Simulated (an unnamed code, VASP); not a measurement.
# Two plane-wave programs on Ir

File POSCAR:

```
Ir
1.0
    3.8492788677      0.0000000000     -0.0000000001
    0.0000000000      3.8492788677      0.0000000000
   -1.9246394338      0.0000000000      1.9198889802
Ir
2
Direct
    0.0000000000      0.0000000000      0.0000000000
    0.5000000000      0.5000000000      0.0000000000
```

File INCAR.step1:

```
PREC = Accurate ; ENCUT = 620
ISMEAR = 0 ; SIGMA = 0.1
LREAL = F ; LASPH = T
NELM = 120 ; NBANDS = 24
GGA = PE ; ALGO = Normal
EDIFF = 1E-5 ; LWAVE = T
LCHARG = F ; GGA_COMPAT = F
```

Contents of INCAR.step2:

```
PREC = Accurate ; ENCUT = 620
EDIFF = 1E-6 ; ISMEAR = 0
SIGMA = 0.1 ; LREAL = F
LASPH = T ; NELM = 120
ALGO = Normal ; ISIF = 2
LWAVE = F ; LCHARG = T
METAGGA = R2SCAN ; LMIXTAU = T
LELF = T ; LVHAR = T
NBANDS = 24 ; ISTART = 1
GGA_COMPAT = F
```

Contents of KPOINTS:

```
regular mesh
0
Gamma
  9 9 18
```

Input for the unnamed code:

```yaml
crystal:
  lattice:
    - [3.8492788677, 0.0, -1.0e-10]
    - [0.0, 3.8492788677, 0.0]
    - [-1.9246394338, 0.0, 1.9198889802]
  atoms:
    - { symbol: Ir, position: [0.0, 0.0, 0.0] }
    - { symbol: Ir, position: [0.5, 0.5, 0.0] }
basis:
  ecutwfc: 500
kpoints:
  mp_grid: { grid: [9, 9, 18] }
hamiltonian:
  xc: r2scan
scf:
  occupations: { method: gaussian, width: 0.1 }
output:
  forces: true
  stress: true
  eigenvalues: true
```

Change from the starting cell: band edges of the strained film's bulk.

Alike in both runs: task single point; functional r2SCAN; k mesh 9 × 9 × 18; occupations gaussian, width 0.1 eV; no spin polarisation.

|  | VASP | unnamed code |
| --- | --- | --- |
| version | VASP 6.6.1 | unnamed code |
| potentials or method | VASP PAW PBE potentials, release 64 (Ir_sv_GW) | scalar-relativistic, plane waves, PAW |
| plane-wave cutoff (eV) | 620 | 500 |
| valence electrons in the cell | 34 | 34 |

```csv
,VASP,unnamed code,unnamed code less VASP
gap on the k mesh at the Fermi level (eV),none,none,-
pressure (GPa),-1.6,-0.6,+0.93
"traceless stress, the component that is largest in VASP (GPa)",0.65,0.65,0.000
```

VASP's potentials were made for PBE, not for r2SCAN. A gap of «none» marks a metal or a gap that the smearing closes.

Neither program's run includes spin-orbit coupling.

Run times:

- unnamed code: 2.7 s of wall time on 8 threads of an Intel Xeon at 2.7 GHz, started by `dft run input.yaml --threads 8 --pin off --max-ram 20480MiB --backend cpu --events-out ev --progress --plain --runs-dir out`.

Each run was timed once on a shared host, so it is rough. A run may also have computed things that aren't shown. The unnamed code was a development build.
